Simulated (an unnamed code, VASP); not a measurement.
**Li: VASP beside the unnamed code**

Contents of INCAR:

```
SYSTEM = Li
  ALGO = Normal
  EDIFF = 1E-8
  ENCUT = 520
  GGA = PE
  ISIF = 2
  ISMEAR = -1
  LASPH = .TRUE.
  LCHARG = .FALSE.
  LEFG = .TRUE.
  LREAL = .FALSE.
  LWAVE = .FALSE.
  NBANDS = 12
  NELM = 80
  PREC = Accurate
  SIGMA = 0.05
```

File KPOINTS:

```
k-points
0
G
  12 12 12
  0 0 0
```

Contents of POSCAR:

```
Li
1.0
    1.5556501629      0.8981550403      7.6135104842
   -1.5556501629      0.8981550403      7.6135104842
    0.0000000000     -1.7963100807      7.6135104842
Li
3
Direct
    0.0000000000      0.0000000000      0.0000000000
    0.2220000000      0.2220000000      0.2220000000
    0.7780000000      0.7780000000      0.7780000000
```

Input for the unnamed code:

```yaml
crystal:
  lattice:
    - [1.5556501629, 0.8981550403, 7.6135104842]
    - [-1.5556501629, 0.8981550403, 7.6135104842]
    - [0.0, -1.7963100807, 7.6135104842]
  atoms:
    - { symbol: Li, position: [0.0, 0.0, 0.0] }
    - { symbol: Li, position: [0.222, 0.222, 0.222] }
    - { symbol: Li, position: [0.778, 0.778, 0.778] }
kpoints:
  mp_grid: { grid: [12, 12, 12] }
scf:
  occupations: { method: fermi_dirac, width: 0.05 }
hamiltonian:
  xc: pbe
  pseudopotentials: { kind: all_electron, datasets: crystal }
output:
  forces: true
  stress: true
  eigenvalues: true
  efg: { contact_densities: true }
```

Change from the starting cell: volume scaled by 1.01, crystal datasets.

Alike in both runs: task electric field gradients; functional PBE; k mesh 12 × 12 × 12; occupations fermi-dirac, width 0.05 eV; no spin polarisation.

|  | VASP | unnamed code |
| --- | --- | --- |
| version | VASP 6.6.1 | unnamed code |
| potentials or method | VASP PAW PBE potentials, release 64 (Li_sv), cutoff 520 eV | all-electron PAW with datasets made for the crystal, scalar-relativistic |

```csv
,VASP,unnamed code,unnamed code less VASP
rms of the force components (eV/Å),0.004,0.004,-0.0002
```

Atom by atom the forces differ by 0.000 eV/Å (rms over components). The unnamed code ran all-electron here, and VASP with PAW potentials. The unnamed code's warnings: printed levels off.

Noted on VASP's run: the cutoff is under 1.25 times that of the potentials, so the pressure is a little rough.

Time and hardware:

- unnamed code: 2.7 s of wall time on 1 thread of an Intel Xeon 6975P-C (Granite Rapids), started by `dft run input.yaml --threads 1 --pin off --max-ram 6144MiB --backend cpu --events-out ev --progress --plain --runs-dir out`.

Each time is that of a single run on a host shared with other jobs, which can slow it. A run may also have computed things that aren't shown. The unnamed code was a development build. These times show the scale of the cost.
